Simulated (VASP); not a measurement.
# TiSi20H10Cl4 in VASP: further runs

TiSi20H10Cl4 is run at these levels: PBE+D3(BJ); tasks: single point.

Program: VASP 6.6.1. These are calculated values, not measurements. Logs are shortened: lines on timing, memory, paths and dates and some standing lists are left out, and cuts for length are marked.

**1. The cell of the first run**

The cell holds a slab with vacuum, 35 atoms: a = 7.679 Å, b = 7.679 Å, c = 22.254 Å, α = 90.00°, β = 90.00°, γ = 90.00°.

**2. Single point, PBE+D3(BJ)**

INCAR reads:

```
SYSTEM = TiSi20H10Cl4
ALGO = Normal
EDIFF = 1E-6
ENCUT = 400
GGA = PE
GGA_COMPAT = .FALSE.
ISIF = 2
ISMEAR = -1
IVDW = 12
LASPH = .TRUE.
LCHARG = .TRUE.
LELF = .TRUE.
LREAL = Auto
LVHAR = .TRUE.
LWAVE = .FALSE.
NBANDS = 88
NELM = 120
NELMDL = -8
PREC = Accurate
SIGMA = 0.05
```

KPOINTS reads:

```
k-points
0
G
  1 1 1
  0 0 0
```

POSCAR reads:

```
TiSi20H10Cl4
1.0
    7.6791800000      0.0000000000      0.0000000000
    0.0000000000      7.6791800000      0.0000000000
    0.0000000000      0.0000000000     22.2543620000
H Si Ti Cl
10 20 1 4
Direct
    0.4093926695      0.0000000000      0.0449350109
    0.0906086327      0.0000000000      0.0449350109
    0.9093939718      0.0000000000      0.0449350109
    0.5906099349      0.0000000000      0.0449350109
    0.4093926695      0.5000013022      0.0449350109
    0.0906086327      0.5000013022      0.0449350109
    0.9093939718      0.5000013022      0.0449350109
    0.5906099349      0.5000013022      0.0449350109
    0.2161689139      0.4266601382      0.3723045397
    0.8784792126      0.3624475530      0.3609494624
    0.2500006511      0.0000000000      0.0838262629
    0.7500019533      0.0000000000      0.0838262629
    0.2500006511      0.5000013022      0.0838262629
    0.7500019533      0.5000013022      0.0838262629
    0.2545974961      0.2507298956      0.1375550555
    0.7467984863      0.2519149180      0.1372539909
    0.2521362958      0.7567214208      0.1404848182
    0.7467594196      0.7551587539      0.1393569494
    0.0007552890      0.2461590951      0.1938091957
    0.5009779690      0.2595719856      0.1971298930
   -0.0024742225      0.7485043976      0.1936743907
    0.5013165468      0.7442070638      0.1976870871
   -0.0048312450      0.0010938668      0.2501936474
    0.4938417904      0.0060553340      0.2457495748
   -0.0020575113      0.4979698353      0.2518966843
    0.4968759685      0.5011342357      0.2651704866
    0.2469143841      0.0898533437      0.2921359866
    0.7433345748      0.0883688102      0.2960857741
    0.2346474493      0.3874372003      0.3036168819
    0.7677121776      0.3813297774      0.3008893268
    0.6992283030      0.8117142716      0.3968210816
    0.6263298946      0.5331428616      0.3901886740
    0.9769793129      0.8550912988      0.3659417421
    0.4889193898      1.0022945158      0.3740929531
    0.6863232793      0.8185639613      0.4953410931
```

Potentials or basis: VASP PAW PBE potentials, release 64 (H, Si, Ti_sv, Cl).

Started as:

```
cat potpaw_PBE.64/H/POTCAR potpaw_PBE.64/Si/POTCAR potpaw_PBE.64/Ti_sv/POTCAR potpaw_PBE.64/Cl/POTCAR > POTCAR
mpirun -np 1 vasp_gam > vasp.out
```

OUTCAR:

```text
SYSTEM = TiSi20H10Cl4
   EDIFF = 1E-6
   ENCUT = 400
   GGA = PE
   ISIF = 2
   ISMEAR = -1
   IVDW = 12
   LASPH = .TRUE.
   LREAL = Auto
   NELM = 120
   NELMDL = -8
   PREC = Accurate
 IVDW          = 12

 ion  position               nearest neighbor table
   1  0.409  0.000  0.045-  11 1.50
   2  0.091  0.000  0.045-  11 1.50
   3  0.909  0.000  0.045-  12 1.50
   4  0.591  0.000  0.045-  12 1.50
   5  0.409  0.500  0.045-  13 1.50
   6  0.091  0.500  0.045-  13 1.50
   7  0.909  0.500  0.045-  14 1.50
   8  0.591  0.500  0.045-  14 1.50
   9  0.216  0.427  0.372-  29 1.56
  10  0.878  0.362  0.361-  30 1.59
  11  0.250  0.000  0.084-   1 1.50   2 1.50  17 2.25  15 2.27
  12  0.750  0.000  0.084-   4 1.50   3 1.50  18 2.25  16 2.27
  13  0.250  0.500  0.084-   5 1.50   6 1.50  15 2.26  17 2.34
  14  0.750  0.500  0.084-   8 1.50   7 1.50  16 2.25  18 2.32
  15  0.255  0.251  0.138-  13 2.26  11 2.27  20 2.31  19 2.32
  16  0.747  0.252  0.137-  14 2.25  12 2.27  20 2.31  19 2.32
  17  0.252  0.757  0.140-  11 2.25  21 2.29  22 2.30  13 2.34
  18  0.747  0.755  0.139-  12 2.25  21 2.27  22 2.29  14 2.32
  19  0.001  0.246  0.194-  23 2.26  15 2.32  16 2.32  25 2.33  27 3.13
  20  0.501  0.260  0.197-  24 2.23  15 2.31  16 2.31  26 2.39
  21  0.998  0.749  0.194-  18 2.27  17 2.29  23 2.31  25 2.32
  22  0.501  0.744  0.198-  24 2.28  18 2.29  17 2.30  26 2.40
  23  0.995  0.001  0.250-  27 2.25  19 2.26  28 2.29  21 2.31  33 2.81
  24  0.494  0.006  0.246-  20 2.23  27 2.25  22 2.28  28 2.31  34 2.86
  25  0.998  0.498  0.252-  30 2.26  29 2.31  21 2.32  19 2.33
  26  0.497  0.501  0.265-  29 2.36  20 2.39  22 2.40  30 2.41
  27  0.247  0.090  0.292-  23 2.25  24 2.25  29 2.30  34 2.69  19 3.13
  28  0.743  0.088  0.296-  30 2.26  23 2.29  24 2.31  34 2.70
  29  0.235  0.387  0.304-   9 1.56  27 2.30  25 2.31  26 2.36
  30  0.768  0.381  0.301-  10 1.59  28 2.26  25 2.26  26 2.41  32 2.55
  31  0.699  0.812  0.397-  35 2.20  32 2.22  34 2.24  33 2.27
  32  0.626  0.533  0.390-  31 2.22  30 2.55
  33  0.977  0.855  0.366-  31 2.27  23 2.81
  34  0.489  0.002  0.374-  31 2.24  27 2.69  28 2.70  24 2.86
  35  0.686  0.819  0.495-  31 2.20

  LATTYP: Found a simple tetragonal cell.
 ALAT       =     7.6791800000
 C/A-ratio  =     2.8980128087

  Lattice vectors:

 A1 = (   7.6791800000,   0.0000000000,   0.0000000000)
 A2 = (   0.0000000000,   7.6791800000,   0.0000000000)
 A3 = (   0.0000000000,   0.0000000000,  22.2543620000)

Analysis of symmetry for initial positions (statically):
=====================================================================
 Subroutine PRICEL returns:
 Original cell was already a primitive cell.

 Routine SETGRP: Setting up the symmetry group for a
 simple tetragonal supercell.

 Subroutine GETGRP returns: Found  1 space group operations
 (whereof  1 operations were pure point group operations)
 out of a pool of 16 trial point group operations.

The static configuration has the point symmetry C_1 .

Analysis of symmetry for dynamics (positions and initial velocities):
=====================================================================
 Subroutine PRICEL returns:
 Original cell was already a primitive cell.

 Routine SETGRP: Setting up the symmetry group for a
 simple tetragonal supercell.

 Subroutine GETGRP returns: Found  1 space group operations
 (whereof  1 operations were pure point group operations)
 out of a pool of 16 trial point group operations.

The dynamic configuration has the point symmetry C_1 .

 Subroutine INISYM returns: Found  1 space group operations
 (whereof  1 operations are pure point group operations),
 and found     1 'primitive' translations

----------------------------------------------------------------------------------------

                                     Primitive cell

  volume of cell :    1312.3354

  direct lattice vectors                    reciprocal lattice vectors
     7.679180000  0.000000000  0.000000000     0.130222237  0.000000000  0.000000000
     0.000000000  7.679180000  0.000000000     0.000000000  0.130222237  0.000000000
     0.000000000  0.000000000 22.254362000     0.000000000  0.000000000  0.044935011

  length of vectors
     7.679180000  7.679180000 22.254362000     0.130222237  0.130222237  0.044935011

  position of ions in fractional coordinates (direct lattice)
     0.409392670  0.000000000  0.044935011
     0.090608633  0.000000000  0.044935011
     0.909393972  0.000000000  0.044935011
     0.590609935  0.000000000  0.044935011
     0.409392670  0.500001302  0.044935011
     0.090608633  0.500001302  0.044935011
[... 27 lines left out ...]
     0.488919390  0.002294516  0.374092953
     0.686323279  0.818563961  0.495341093

  ion indices of the primitive-cell ions
   primitive index   ion index
                 1           1
                 2           2
                 3           3
                 4           4
                 5           5
                 6           6
[... 27 lines left out ...]
                34          34
                35          35

----------------------------------------------------------------------------------------

 KPOINTS: k-points

Automatic generation of k-mesh.
 Grid dimensions read from file:
 generate k-points for:    1    1    1

 Generating k-lattice:

  Cartesian coordinates                     Fractional coordinates (reciprocal lattice)
     0.130222237  0.000000000  0.000000000     1.000000000  0.000000000  0.000000000
     0.000000000  0.130222237  0.000000000     0.000000000  1.000000000  0.000000000
     0.000000000  0.000000000  0.044935011     0.000000000  0.000000000  1.000000000

  Length of vectors
     0.130222237  0.130222237  0.044935011

  Shift w.r.t. Gamma in fractional coordinates (k-lattice)
     0.000000000  0.000000000  0.000000000

 Subroutine IBZKPT returns following result:
 ===========================================

 Found      1 irreducible k-points:

 Following reciprocal coordinates:
            Coordinates               Weight
  0.000000  0.000000  0.000000      1.000000
   k-points           NKPTS =      1   k-points in BZ     NKDIM =      1   number of bands    NBANDS=     88
   number of dos      NEDOS =    301   number of ions     NIONS =     35
   total plane-waves  NPLWV = 375000
   dimension x,y,z NGX =    50 NGY =   50 NGZ =  150
   dimension x,y,z NGXF=   100 NGYF=  100 NGZF=  300
   ions per type =              10  20   1   4
   NGX,Y,Z   is equivalent  to a cutoff of  10.82, 10.82, 11.21 a.u.
   NGXF,Y,Z  is equivalent  to a cutoff of  21.65, 21.65, 22.41 a.u.
 SYSTEM =  TiSi20H10Cl4
   PREC   = accura    normal or accurate (medium, high low for compatibility)
   ISTART =      0    job   : 0-new  1-cont  2-samecut
   ICHARG =      2    charge: 1-file 2-atom 10-const
   ISPIN  =      1    spin polarized calculation?
   LNONCOLLINEAR =      F non collinear calculations
   LSORBIT =      F    spin-orbit coupling
   LASPH  =      T    aspherical Exc in radial PAW
   ENCUT  =  400.0 eV  29.40 Ry    5.42 a.u.  12.52 12.52 36.29*2*pi/ulx,y,z
   NELM   =    120;   NELMIN=  2; NELMDL= -8     # of ELM steps
   EDIFF  = 0.1E-05   stopping-criterion for ELM
   LREAL  =      T    real-space projection
   EDIFFG = 0.1E-04   stopping-criterion for IOM
   NSW    =      0    number of steps for IOM
   IBRION =     -1    ionic relax: 0-MD 1-quasi-New 2-CG
   NFREE  =      0    steps in history (QN), initial steepest desc. (CG)
   ISIF   =      2    stress and relaxation
   ISYM   =      2    0-nonsym 1-usesym 2-fastsym
   POTIM  = 0.5000    time-step for ionic-motion
   TEBEG  =    0.0;   TEEND  =   0.0 temperature during run
   PSTRESS=    0.0 pullay stress
   NELECT =     130.0000    total number of electrons
   NUPDOWN=      -1.0000    fix difference up-down
   EMIN   =  10.00;   EMAX   =-10.00  energy-range for DOS
   EFERMI =   0.00;   METHOD = LEGACY
   ISMEAR =    -1;   SIGMA  =   0.05  broadening in eV -4-tet -1-fermi 0-gaus
   EFERMI_NEDOS =   21; number of points for ismear=-14 and -15
   IALGO  =     38    algorithm
   IMIX   =      4    mixing-type and parameters
     AMIX     =   0.40;   BMIX     =  1.00
     AMIX_MAG =   1.60;   BMIX_MAG =  1.00
  volume/ion in A,a.u.               =      37.50       253.03
  Fermi-wavevector in a.u.,A,eV,Ry     =   0.757486  1.431440  7.806809  0.573784
  Thomas-Fermi vector in A             =   1.855842
   LORBIT       =      0    0 simple, 1 ext, 2 COOP (PROOUT), +10 PAW based schemes
   GGA     = PE    functional components
   LHFCALC =     F    Hartree Fock is set to
   AEXX    =    0.0000 exact exchange contribution
   IVDW    =    12    specifies the selected vdW correction
   LEPSILON=     F    determine dielectric tensor
   LRPA    =     F    only Hartree local field effects (RPA)
 non-spin polarized calculation
  energy-cutoff  :      400.00
  volume of cell :     1312.34
 maximum number of plane-waves:     11941
 NGX is ok and might be reduce to    50
   NGX = 25   NGY = 25   NGZ = 73

 number of electron     129.9999992 magnetization

 Free energy of the ion-electron system (eV)
  ---------------------------------------------------
  ext. energy  EPLUGINS =         0.00000000
  ---------------------------------------------------
  free energy    TOTEN  =      -149.44978156 eV

  energy without entropy =     -149.38457145  energy(sigma->0) =     -149.41717651

 E-fermi :  -0.6962     XC(G=0):  -4.4413

 val. band max:       -0.8060478886   @ k =   0.0000   0.0000   0.0000
 cond. band min:      -0.5864100963   @ k =   0.0000   0.0000   0.0000
 fundamental gap:      0.2196377923
 Fermi energy:        -0.6962399640

 k-point     1 :       0.0000    0.0000    0.0000
  band No.  band energies     occupation
      1     -59.0216      2.00000
      2     -35.5024      2.00000
      3     -35.2619      2.00000
      4     -35.2031      2.00000
      5     -17.4211      2.00000
      6     -17.2058      2.00000
[... 69 lines left out ...]
     76       1.3107      0.00000
     77       1.4246      0.00000
 [bands above 77 left out]

------------------------ aborting loop because EDIFF is reached ----------------------------------------

 Edisp (eV)   -6.38437

 E8    (eV) :    -2.6147

  FORCE on cell =-STRESS in cart. coord.  units (eV):
  Direction    XX          YY          ZZ          XY          YZ          ZX
  --------------------------------------------------------------------------------------
  -------------------------------------------------------------------------------------
  Total      40.89994    21.85567    18.33920    -1.14206    -0.40875    -1.45428
  in kB      49.93309    26.68270    22.38958    -1.39429    -0.49902    -1.77547
  external pressure =       33.00 kB  Pullay stress =        0.00 kB

 VOLUME and BASIS-vectors are now :
 -----------------------------------------------------------------------------
  energy-cutoff  :      400.00
  volume of cell :     1312.34
      direct lattice vectors                 reciprocal lattice vectors
     7.679180000  0.000000000  0.000000000     0.130222237  0.000000000  0.000000000
     0.000000000  7.679180000  0.000000000     0.000000000  0.130222237  0.000000000
     0.000000000  0.000000000 22.254362000     0.000000000  0.000000000  0.044935011

 POSITION                                       TOTAL-FORCE (eV/Angst)
 -----------------------------------------------------------------------------------
      3.14380      0.00000      1.00000        -0.873796     -0.139715     -0.033430
      0.69580      0.00000      1.00000         0.851444     -0.081081      0.091528
      6.98340      0.00000      1.00000        -0.869022     -0.096478      0.074862
      4.53540      0.00000      1.00000         0.840571     -0.104441     -0.011557
      3.14380      3.83960      1.00000        -0.889049      0.106654      0.011278
      0.69580      3.83960      1.00000         0.869105      0.093637      0.002328
[... 27 lines left out ...]
      3.75450      0.01762      8.32520        -1.233376     -0.218518      2.118338
      5.27040      6.28590     11.02350         0.232439      0.399106      0.205045
 -----------------------------------------------------------------------------------
    total drift:                                0.000520      0.001490      0.004317

  FREE ENERGIE OF THE ION-ELECTRON SYSTEM (eV)
  ---------------------------------------------------
  free  energy   TOTEN  =      -155.8341496318 eV

  energy  without entropy=     -155.7689395236  energy(sigma->0) =     -155.80154458
```

Wall time 5.1 min (1 thread of Intel Xeon 8481C, shared host); peak memory 0.76 GiB.

Results:

```yaml
Free_energy: -155.8341 eV
Largest_force: 2.461 eV/Å
Dispersion_energy_per_atom: -0.182 eV
```

Forces on the atoms (eV/Å):
```
H   -0.874 -0.140 -0.033
H    0.851 -0.081  0.092
H   -0.869 -0.096  0.075
H    0.841 -0.104 -0.012
H   -0.889  0.107  0.011
H    0.869  0.094  0.002
H   -0.879  0.070  0.042
H    0.884  0.045  0.047
H    0.073 -0.176 -0.801
H   -0.192 -0.120 -0.670
Si   0.261  0.464 -1.085
Si  -0.250  0.585 -1.181
Si  -0.051  0.463 -0.857
Si   0.010  0.406 -1.058
Si  -0.007  0.099  0.607
Si   0.206 -0.245  0.859
Si  -0.021 -1.070  0.033
Si   0.026 -0.891  0.201
Si   0.229  0.907 -0.860
Si  -0.095  1.054 -1.016
Si   0.122 -0.138  0.967
Si  -0.140 -0.219  0.846
Si   0.219 -0.450  0.316
Si  -0.017 -0.488  0.168
Si   0.159 -0.273 -0.470
Si   0.306 -0.833 -0.659
Si  -0.162 -0.195 -0.956
Si  -0.297 -1.337 -0.725
Si   0.361  1.326  1.262
Si  -0.194  0.775  0.583
Ti   0.587  0.741 -0.116
Cl  -0.705  0.535  0.997
Cl   0.637 -0.995  1.066
Cl  -1.233 -0.219  2.118
Cl   0.232  0.399  0.205
```

Levels at points of the mesh, in eV from the Fermi level:
| k point | band 61 | band 62 | band 63 | band 64 | band 65 | band 66 | band 67 | band 68 | band 69 | band 70 |
| --- | --- | --- | --- | --- | --- | --- | --- | --- | --- | --- |
| (0.00, 0.00, 0.00) | -1.19 | -1.11 | -0.86 | -0.49 | -0.11 | 0.11 | 0.47 | 0.61 | 0.69 | 0.91 |

Caveat: the k points lie up to 0.82 Å⁻¹ apart, too coarse for converged energies, forces and pressures; there is no dipole correction, which matters where the two faces differ.

**3. Single point, PBE+D3(BJ)**

INCAR reads:

```
SYSTEM = TiSi20H10Cl4
  PREC = Accurate
  ENCUT = 400
  EDIFF = 1E-6
  ISMEAR = -1
  SIGMA = 0.05
  LREAL = Auto
  LASPH = .TRUE.
  NELM = 120
  ALGO = Normal
  ISIF = 2
  LWAVE = .FALSE.
  LCHARG = .TRUE.
  GGA = PE
  IVDW = 12
  LELF = .TRUE.
  LVHAR = .TRUE.
  NBANDS = 88
  GGA_COMPAT = .FALSE.
  NELMDL = -8
```

KPOINTS reads:

```
Automatic mesh
0
G
  1 1 1
  0 0 0
```

POSCAR reads:

```
TiSi20H10Cl4
1.0
    7.6791800000      0.0000000000      0.0000000000
    0.0000000000      7.6791800000      0.0000000000
    0.0000000000      0.0000000000     22.2543620000
H Si Ti Cl
10 20 1 4
Direct
    0.4093926695      0.0000000000      0.0449350109
    0.0906086327      0.0000000000      0.0449350109
    0.9093939718      0.0000000000      0.0449350109
    0.5906099349      0.0000000000      0.0449350109
    0.4093926695      0.5000013022      0.0449350109
    0.0906086327      0.5000013022      0.0449350109
    0.9093939718      0.5000013022      0.0449350109
    0.5906099349      0.5000013022      0.0449350109
    0.2211434033      0.4359319615      0.3801726601
    0.7514734646      0.4419482288      0.3822037226
    0.2500006511      0.0000000000      0.0838262629
    0.7500019533      0.0000000000      0.0838262629
    0.2500006511      0.5000013022      0.0838262629
    0.7500019533      0.5000013022      0.0838262629
    0.2498834511      0.2533994515      0.1372629779
    0.7499628867      0.2531129626      0.1371506404
    0.2499485622      0.7507572423      0.1490000028
    0.7500149756      0.7509525757      0.1489910158
   -0.0006380890      0.2482035842      0.1956021026
    0.5001445467      0.2480733620      0.1957009597
   -0.0001432445      0.7327084402      0.2090421644
    0.5000403689      0.7328647069      0.2090601384
   -0.0000781333      0.0089332455      0.2571540806
    0.4999622356      0.0088811566      0.2572304701
   -0.0006901779      0.4874609008      0.2670981985
    0.5004961467      0.4879036564      0.2677003277
    0.2499615844      0.1142960577      0.3061646971
    0.7498456866      0.1153248133      0.3055401004
    0.2483858954      0.4096791585      0.3132734158
    0.7501191533      0.4120361809      0.3162571005
    0.4671462318      0.7991478257      0.4855767153
    0.4045223579      0.5356952175      0.4575732164
    0.7291533731      0.8606127217      0.4540997401
    0.2769957209      0.9894546032      0.4529224428
    0.4680447652      0.7964261809      0.5833597926
```

Potentials or basis: VASP PAW PBE potentials, release 64 (H, Si, Ti_sv, Cl).

Started as:

```
cat potpaw_PBE.64/H/POTCAR potpaw_PBE.64/Si/POTCAR potpaw_PBE.64/Ti_sv/POTCAR potpaw_PBE.64/Cl/POTCAR > POTCAR
mpirun -np 1 vasp_gam > vasp.out
```

Run time: 6.9 min. Hardware: 1 thread of Intel Xeon (Emerald Rapids), shared host; peak memory 0.73 GiB.

It converged, with:

```yaml
Free_energy: -158.2556 eV
Largest_force: 1.856 eV/Å
Dispersion_energy_per_atom: -0.167 eV
```

Forces in eV/Å, atoms in the order of the input:
```
H   -0.915 -0.167  0.129
H    0.926 -0.165  0.134
H   -0.922 -0.164  0.136
H    0.925 -0.175  0.109
H   -0.955  0.133  0.088
H    0.957  0.135  0.086
H   -0.953  0.129  0.089
H    0.956  0.134  0.087
H    0.086  0.048 -0.426
H    0.014  0.184  0.234
Si   0.008 -0.335 -0.117
Si  -0.049 -0.366 -0.145
Si  -0.002  0.974 -0.475
Si  -0.006  0.977 -0.469
Si  -0.015 -0.332  0.813
Si  -0.016 -0.337  0.799
Si  -0.008 -0.386 -0.453
Si   0.001 -0.379 -0.467
Si  -0.021  0.922 -0.058
Si  -0.029  0.920 -0.012
Si  -0.010  1.194 -0.002
Si  -0.011  1.192  0.027
Si  -0.051 -0.511  0.772
Si   0.047 -0.501  0.780
Si  -0.163 -0.290 -1.215
Si   0.059 -0.259 -0.923
Si   0.013 -1.784 -0.515
Si  -0.012 -1.637 -0.468
Si  -0.167  0.386  0.917
Si   0.046  0.245  0.334
Ti   0.074  0.072  0.017
Cl   0.130 -0.167  0.194
Cl   0.174  0.088 -0.085
Cl  -0.099  0.151 -0.110
Cl  -0.013  0.069  0.196
```

Levels at points of the mesh, in eV from the Fermi level:
| k point | band 61 | band 62 | band 63 | band 64 | band 65 | band 66 | band 67 | band 68 | band 69 | band 70 |
| --- | --- | --- | --- | --- | --- | --- | --- | --- | --- | --- |
| (0.00, 0.00, 0.00) | -1.22 | -1.17 | -1.06 | -0.64 | -0.09 | 0.09 | 0.36 | 0.42 | 0.80 | 1.09 |

Caveat: the k points lie up to 0.82 Å⁻¹ apart, too coarse for converged energies, forces and pressures; there is no dipole correction, which matters where the two faces differ.
